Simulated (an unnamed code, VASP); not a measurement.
**In in VASP and in the unnamed code**

File POSCAR:

```
In
1.0
    3.3575747290      0.0000000000      0.0000000000
   -1.6787873645      2.9077450104      0.0000000000
    0.0000000000      0.0000000000      5.5456283735
In
2
Direct
    0.6666666667      0.3333333333      0.7500000000
    0.3333333333      0.6666666667      0.2500000000
```

The input INCAR.step1:

```
SYSTEM = In
PREC = Accurate ; ENCUT = 400
EDIFF = 1E-5 ; ISMEAR = -1
SIGMA = 0.05 ; LREAL = .False.
LASPH = .True. ; NELM = 120
ALGO = Normal ; ISIF = 2
LWAVE = .True. ; LCHARG = .False.
GGA = PE ; NBANDS = 20
GGA_COMPAT = .False.
```

INCAR.step2

```
SYSTEM = In
PREC = Accurate ; ENCUT = 400
EDIFF = 1E-6 ; ISMEAR = -1
SIGMA = 0.05 ; LREAL = .False.
LASPH = .True. ; NELM = 120
ALGO = Normal ; ISIF = 2
LWAVE = .False. ; LCHARG = .False.
GGA = PE ; LHFCALC = .True.
AEXX = 0.25 ; HFSCREEN = 0.3
PRECFOCK = Normal ; ISTART = 1
NBANDS = 20 ; GGA_COMPAT = .False.
```

File KPOINTS:

```
Automatic mesh
0
Gamma
  5 5 3
  0 0 0
```

input.yaml

```yaml
crystal:
  lattice:
    - [3.357574729, 0.0, 0.0]
    - [-1.6787873645, 2.9077450104, 0.0]
    - [0.0, 0.0, 5.5456283735]
  atoms:
    - { symbol: In, position: [0.6666666667, 0.3333333333, 0.75] }
    - { symbol: In, position: [0.3333333333, 0.6666666667, 0.25] }
hamiltonian:
  xc: { exchange: pbe, correlation: pbe, exx: { coeff: 0.25, omega: 0.3 } }
  pseudopotentials: { kind: paw }
kpoints:
  mp_grid: { grid: [5, 5, 3] }
scf:
  occupations: { method: fermi_dirac, width: 0.05 }
output:
  forces: true
  stress: true
  eigenvalues: true
```

Alike in both runs: task single point; functional PBE-based screened hybrid with a share of 0.25 of exact exchange and HFSCREEN = 0.3; k mesh 5 × 5 × 3; occupations fermi-dirac, width 0.05 eV; no spin polarisation.

|  | VASP | unnamed code |
| --- | --- | --- |
| version | VASP 6.6.1 | unnamed code |
| potentials or method | VASP PAW PBE potentials, release 64 (In_d) | unnamed-code PAW |
| plane-wave cutoff (eV) | 400 | 420 |
| valence electrons in the cell | 26 | 26 |

VASP gave:

```
gap on the k mesh at the Fermi level (eV)                     : none
pressure (GPa)                                                : -0.7
traceless stress, the component that is largest in VASP (GPa) : 0.39
```

Task: Estimate the unnamed code's values.

Result: gap on the k mesh at the Fermi level (eV): none; pressure (GPa): -0.4; traceless stress, the component that is largest in VASP (GPa): 0.40.

VASP's potentials were made for PBE, not for PBE-based screened hybrid. A gap of «none» marks a metal or a gap that the smearing closes. The functional is the same, so the differences come from potentials, cutoffs and numerics.

The k mesh is coarse, so the values compare programs but aren't converged.

Cost of the runs:

|  | VASP | unnamed code |
| --- | --- | --- |
| wall time | not given | 23 s |
| run on | 1 core | 2 threads |
| processor | virtual AMD Turin | Intel Xeon at 2.7 GHz |
| launch command | `mpirun -np 1 vasp_std > vasp.out` | `dft run input.yaml --threads 2 --pin off --max-ram 5632MiB --backend cpu --events-out ev --progress --plain --runs-dir out` |

Each time is that of a single run on a host shared with other jobs, which can slow it. A time includes anything else that the run computed. The unnamed code was a development build. These times show the scale of the cost.
